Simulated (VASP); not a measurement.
ErPd2, 3 atoms in the cell. The typed cell holds 3 atoms: a = 4.319 Å, b = 3.942 Å, c = 6.722 Å, α = 85.58°, β = 89.48°, γ = 119.64°. 

- Program: VASP 6.6.1
- Task: single point
- Functional: PBE
- Potentials or basis: VASP PAW PBE potentials, release 64 (Er, Pd)
- Cutoff: 600 eV
- k mesh: 2 × 2 × 1, shifted
- Occupations: fermi-dirac, width 0.1 eV
- Spin: collinear spin, ferromagnetic start
- Starting moments: [3.0, 2.0, 2.0] μB
- Dipole correction: no
- Further INCAR settings: ALGO = Normal; EDIFF = 1e-06; NBANDS = 32

Potentials or basis: VASP PAW PBE potentials, release 64 (Er, Pd).

The run is started by

```console
$ cat potpaw_PBE.64/Er/POTCAR potpaw_PBE.64/Pd/POTCAR > POTCAR
$ mpirun -np 1 vasp_std > vasp.out
```

Hardware: 1 thread of Intel Xeon 8481C, with other jobs on the host.

Problem. How long does it take, and how much memory?

Solution. Wall time 2.3 min on 1 thread of Intel Xeon 8481C, with other jobs on the host, peak memory 0.3 GiB. Counts: scf iterations 68, k points 2.
